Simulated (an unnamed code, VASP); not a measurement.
# One calculation of Ti5WN6, two programs

```
CELL_PARAMETERS angstrom
2.99712 0.00000 0.00000
-1.49856 2.59558 0.00000
0.00000 0.00000 14.93178
ATOMIC_POSITIONS crystal
Ti 0.66667 0.33333 0.67302
Ti 0.33333 0.66667 0.32698
Ti 0.66667 0.33333 0.16458
Ti 0.00000 0.00000 0.00000
Ti 0.33333 0.66667 0.83542
W 0.00000 0.00000 0.50000
N 0.33333 0.66667 0.58852
N 0.66667 0.33333 0.41148
N 0.00000 0.00000 0.24754
N 0.33333 0.66667 0.08199
N 0.66667 0.33333 0.91801
N 0.00000 0.00000 0.75246
```

Alike in both runs: functional PBE; k mesh 12 × 12 × 4; occupations gaussian, width 0.1 eV; no spin polarisation.

The unnamed code relaxed the structure, and its values are those at the end. VASP's run is a single point on that final structure, the one shown.

```csv
,VASP,unnamed code
version,VASP 6.6.1,unnamed code
potentials or method,"VASP PAW PBE potentials, release 64 (Ti_sv, W_sv, N), cutoff 520 eV","scalar-relativistic, plane waves, PAW"
valence electrons in the cell,104,104
```

|  | VASP | unnamed code | unnamed code less VASP |
| --- | --- | --- | --- |
| gap on the k mesh at the Fermi level (eV) | none | none | - |
| pressure (GPa) | 0.6 | 0.0 | -0.63 |
| rms of the force components (eV/Å) | 0.006 | 0.001 | -0.0053 |

A gap of «none» marks a metal or a gap that the smearing closes.

Spin-orbit coupling is off throughout.

Time and hardware:

|  | unnamed code | VASP |
| --- | --- | --- |
| wall time | 64 s | not given |
| run on | 4 threads | 1 core |
| processor | Arm Neoverse V1 | Intel Xeon Platinum 8259CL (Skylake/Cascade Lake) |
| launch command | `dft run input.yaml --threads 4 --pin off --max-ram 8192MiB --backend cpu --events-out ev --progress --plain --runs-dir out` | `mpirun -np 1 vasp_std > vasp.out` |

Each time is that of a single run on a shared host, so it is rough. The unnamed code's time covers its whole relaxation, of 6 steps. The unnamed code was a development build. These times show the scale of the cost.
